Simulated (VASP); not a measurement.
# HoMoN2 (P4/mmm) in VASP: notebook, part 2 of 2

VASP 6.6.1.

## (6) Single point, PBE (14.06 Å³/atom)

This run uses another cell than the first one, of 14.06 Å³/atom.

Contents of INCAR:

```
  PREC = Accurate
  ENCUT = 600
  EDIFF = 1E-6
  ISMEAR = 0
  SIGMA = 0.1
  LREAL = False
  LASPH = True
  NELM = 200
  ALGO = Normal
  ISIF = 2
  LWAVE = False
  LCHARG = False
  GGA = PE
  NBANDS = 24
  GGA_COMPAT = False
  LMAXMIX = 6
```

Contents of KPOINTS:

```
Automatic mesh
0
Gamma
  10 10 12
```

Contents of POSCAR:

```
HoMoN2
1.0
    4.0555618476      0.0000000000      0.0000000000
    0.0000000000      4.0555618476      0.0000000000
    0.0000000000      0.0000000000      3.4195989532
Ho Mo N
1 1 2
Direct
    0.5000000000      0.5000000000      0.0000000000
    0.0000000000      0.0000000000      0.5000000000
    0.5000000000      0.0000000000      0.5000000000
    0.0000000000      0.5000000000      0.5000000000
```

Potentials or basis: VASP PAW PBE potentials, release 64 (Ho_3, Mo_sv, N), 4f in core.

Launch:

```console
cat potpaw_PBE.64/Ho_3/POTCAR potpaw_PBE.64/Mo_sv/POTCAR potpaw_PBE.64/N/POTCAR > POTCAR
mpirun -np 1 vasp_std > vasp.out
```

OUTCAR:

```text
PREC = Accurate
   ENCUT = 600
   EDIFF = 1E-6
   ISMEAR = 0
   LREAL = False
   LASPH = True
   NELM = 200
   ISIF = 2
   GGA = PE

 ion  position               nearest neighbor table
   1  0.500  0.500  0.000-   3 2.65   4 2.65   3 2.65   4 2.65   3 2.65   3 2.65   4 2.65   4 2.65
                             2 3.34   2 3.34   2 3.34   2 3.34   2 3.34   2 3.34   2 3.34   2 3.34
   2  0.000  0.000  0.500-   3 2.03   4 2.03   4 2.03   3 2.03   1 3.34   1 3.34   1 3.34   1 3.34
                             1 3.34   1 3.34   1 3.34   1 3.34
   3  0.500  0.000  0.500-   2 2.03   2 2.03   1 2.65   1 2.65   1 2.65   1 2.65
   4  0.000  0.500  0.500-   2 2.03   2 2.03   1 2.65   1 2.65   1 2.65   1 2.65

  LATTYP: Found a simple tetragonal cell.
 ALAT       =     4.0555618476
 C/A-ratio  =     0.8431874748

  Lattice vectors:

 A1 = (   4.0555618476,   0.0000000000,   0.0000000000)
 A2 = (   0.0000000000,   4.0555618476,   0.0000000000)
 A3 = (   0.0000000000,   0.0000000000,   3.4195989532)

Analysis of symmetry for initial positions (statically):
=====================================================================
 Subroutine PRICEL returns:
 Original cell was already a primitive cell.

 Routine SETGRP: Setting up the symmetry group for a
 simple tetragonal supercell.

 Subroutine GETGRP returns: Found 16 space group operations
 (whereof 16 operations were pure point group operations)
 out of a pool of 16 trial point group operations.

The static configuration has the point symmetry D_4h.

Analysis of symmetry for dynamics (positions and initial velocities):
=====================================================================
 Subroutine PRICEL returns:
 Original cell was already a primitive cell.

 Routine SETGRP: Setting up the symmetry group for a
 simple tetragonal supercell.

[... 123 lines left out ...]
   ISMEAR =     0;   SIGMA  =   0.10  broadening in eV -4-tet -1-fermi 0-gaus
   EFERMI_NEDOS =   21; number of points for ismear=-14 and -15
   IALGO  =     38    algorithm
   IMIX   =      4    mixing-type and parameters
     AMIX     =   0.40;   BMIX     =  1.00
     AMIX_MAG =   1.60;   BMIX_MAG =  1.00
  volume/ion in A,a.u.               =      14.06        94.89
  Fermi-wavevector in a.u.,A,eV,Ry     =   1.370525  2.589917 25.556363  1.878340
  Thomas-Fermi vector in A             =   2.496304
   LORBIT       =      0    0 simple, 1 ext, 2 COOP (PROOUT), +10 PAW based schemes
   GGA     = PE    functional components
   LHFCALC =     F    Hartree Fock is set to
   AEXX    =    0.0000 exact exchange contribution
   IVDW    =     0    specifies the selected vdW correction
   LEPSILON=     F    determine dielectric tensor
   LRPA    =     F    only Hartree local field effects (RPA)
 non-spin polarized calculation
 Gauss-broadening in eV      SIGMA  =   0.10
  energy-cutoff  :      600.00
  volume of cell :       56.24
 maximum number of plane-waves:      1897
   NGX = 17   NGY = 17   NGZ = 13

 number of electron      33.0000002 magnetization

 Free energy of the ion-electron system (eV)
  ---------------------------------------------------
  ext. energy  EPLUGINS =         0.00000000
  ---------------------------------------------------
  free energy    TOTEN  =       -36.12141237 eV

  energy without entropy =      -36.11525258  energy(sigma->0) =      -36.11833247

 E-fermi :   6.8960     XC(G=0): -11.7333

 val. band max:        6.8917481057   @ k =   0.3000   0.0000   0.3333
 cond. band min:       6.9176317560   @ k =   0.4000   0.1000   0.0833
 fundamental gap:      0.0258836503
 Fermi energy:         6.8959515004

 k-point     1 :       0.0000    0.0000    0.0000
  band No.  band energies     occupation
      1     -54.6899      2.00000
      2     -28.9288      2.00000
      3     -28.9288      2.00000
      4     -28.5032      2.00000
      5     -17.3022      2.00000
      6     -17.3022      2.00000
[... 637 lines left out ...]
     23      11.3559      0.00000
     24      11.4497      0.00000

 [... further k-points ...]

------------------------ aborting loop because EDIFF is reached ----------------------------------------

  FORCE on cell =-STRESS in cart. coord.  units (eV):
  Direction    XX          YY          ZZ          XY          YZ          ZX
  --------------------------------------------------------------------------------------
  -------------------------------------------------------------------------------------
  Total       -4.8345692     -4.8345692     -4.8810724      0.0000000      0.0000000      0.0000000
  in kB     -137.7181345   -137.7181345   -139.0428312      0.0000000      0.0000000      0.0000000
  external PRESSURE =    -138.1597001 kB  Pullay stress =       0.0000000 kB

 VOLUME and BASIS-vectors are now :
 -----------------------------------------------------------------------------
  energy-cutoff  :      600.00
  volume of cell :       56.24
      direct lattice vectors                 reciprocal lattice vectors
     4.055561848  0.000000000  0.000000000     0.246574960  0.000000000  0.000000000
     0.000000000  4.055561848  0.000000000     0.000000000  0.246574960  0.000000000
     0.000000000  0.000000000  3.419598953     0.000000000  0.000000000  0.292431953

 POSITION                                       TOTAL-FORCE (eV/Angst)
 -----------------------------------------------------------------------------------
      2.02778      2.02778      0.00000         0.000000      0.000000      0.000000
      0.00000      0.00000      1.70980         0.000000      0.000000      0.000000
      2.02778      0.00000      1.70980         0.000000      0.000000      0.000000
      0.00000      2.02778      1.70980         0.000000      0.000000      0.000000
 -----------------------------------------------------------------------------------
    total drift:                                0.000000     -0.000000     -0.000000

  FREE ENERGIE OF THE ION-ELECTRON SYSTEM (eV)
  ---------------------------------------------------
  free  energy   TOTEN  =       -36.1214123719 eV

  energy  without entropy=      -36.1152525760  energy(sigma->0) =      -36.11833247
```

OSZICAR:

```text
N       E                     dE             d eps       ncg     rms          rms(c)
DAV:   1     0.326422328794E+03    0.32642E+03   -0.17778E+04  7960   0.154E+03
DAV:   2    -0.193300262809E+02   -0.34575E+03   -0.32601E+03 10608   0.489E+02
DAV:   3    -0.419367479437E+02   -0.22607E+02   -0.22019E+02 11224   0.118E+02
DAV:   4    -0.424212610318E+02   -0.48451E+00   -0.47804E+00  9496   0.136E+01
DAV:   5    -0.424311821271E+02   -0.99211E-02   -0.99107E-02  9784   0.212E+00    0.376E+01
DAV:   6    -0.372017732037E+02    0.52294E+01   -0.36846E+01  9544   0.378E+01    0.152E+01
DAV:   7    -0.362881404793E+02    0.91363E+00   -0.82185E+00  9632   0.218E+01    0.139E+01
DAV:   8    -0.361218356907E+02    0.16630E+00   -0.88401E-01  9296   0.713E+00    0.432E+00
DAV:   9    -0.361253969117E+02   -0.35612E-02   -0.55649E-02 11296   0.175E+00    0.120E+00
DAV:  10    -0.361229869242E+02    0.24100E-02   -0.30568E-02  9216   0.132E+00    0.485E-01
DAV:  11    -0.361214153840E+02    0.15715E-02   -0.38782E-03  9384   0.517E-01    0.760E-02
DAV:  12    -0.361214126261E+02    0.27580E-05   -0.26361E-04 10408   0.109E-01    0.161E-02
DAV:  13    -0.361214123719E+02    0.25417E-06   -0.61661E-06  8960   0.212E-02
   1 F= -.36121412E+02 E0= -.36118332E+02  d E =-.615980E-02
```

Wall time 64 s (1 thread of Intel Xeon 6975P-C (Granite Rapids), shared host); peak memory 0.38 GiB.

What came out:

| Property | Result |
| --- | --- |
| Free energy | -36.1214 eV |
| Pressure | -13.8 GPa |
| Band gap on the k mesh | zero (an odd number of electrons rules out a gap without spin polarisation) |

Stress tensor (GPa, compression positive):
```
-13.77   0.00   0.00
  0.00 -13.77   0.00
  0.00   0.00 -13.90
```

Levels at points of the mesh, in eV from the Fermi level:
| k point | band 13 | band 14 | band 15 | band 16 | band 17 | band 18 | band 19 | band 20 |
| --- | --- | --- | --- | --- | --- | --- | --- | --- |
| (0.00, 0.00, 0.00) | -2.38 | -1.64 | -1.64 | -1.31 | -1.31 | -0.41 | -0.41 | 0.66 |
| (0.50, 0.00, 0.00) | -3.54 | -2.92 | -2.77 | -2.47 | -0.13 | 1.27 | 2.20 | 2.72 |
| (0.50, 0.50, 0.00) | -4.18 | -4.18 | -2.77 | -1.44 | 1.32 | 2.54 | 2.54 | 4.38 |
| (0.00, 0.00, 0.50) | -4.09 | -1.38 | -1.38 | -1.34 | -1.34 | -0.98 | 1.72 | 3.24 |
| (0.50, 0.00, 0.50) | -3.62 | -2.72 | -2.12 | -2.05 | 1.61 | 1.63 | 1.97 | 3.58 |
| (0.50, 0.50, 0.50) | -4.91 | -4.91 | -0.74 | -0.40 | 2.23 | 2.23 | 2.53 | 3.07 |

Caveat: the cell stands under tension; spin-orbit coupling is left out, which moves the levels of the heavy elements; the 4f electrons are frozen in the core, so they carry no moment and show no levels; the run has no spin polarisation.

## (7) Overview

| cell | gap on the mesh (eV) | pressure (GPa) |
| --- | --- | --- |
| a = 3.989, b = 3.989, c = 3.213 Å, 4 atoms | none | 0.3 |
| a = 4.010, b = 4.010, c = 3.275 Å, 4 atoms | none | -4.8 |
| a = 4.030, b = 4.030, c = 3.337 Å, 4 atoms | none | -9.1 |
| a = 4.056, b = 4.056, c = 3.420 Å, 4 atoms | none | -13.8 |

Alike in all rows: task single point; level PBE; potentials or basis VASP PAW PBE potentials, release 64 (Ho_3, Mo_sv, N), 4f in core; no spin polarisation; k mesh 10 × 10 × 12; cutoff (eV) 600; smearing gaussian 0.1 eV.

Caveats: spin-orbit coupling is left out, which moves the levels of the heavy elements; the 4f electrons are frozen in the core, so they carry no moment and show no levels; the run has no spin polarisation; the cell stands under tension (at least some runs).

Absolute energies hang on the potentials; compare differences alone.
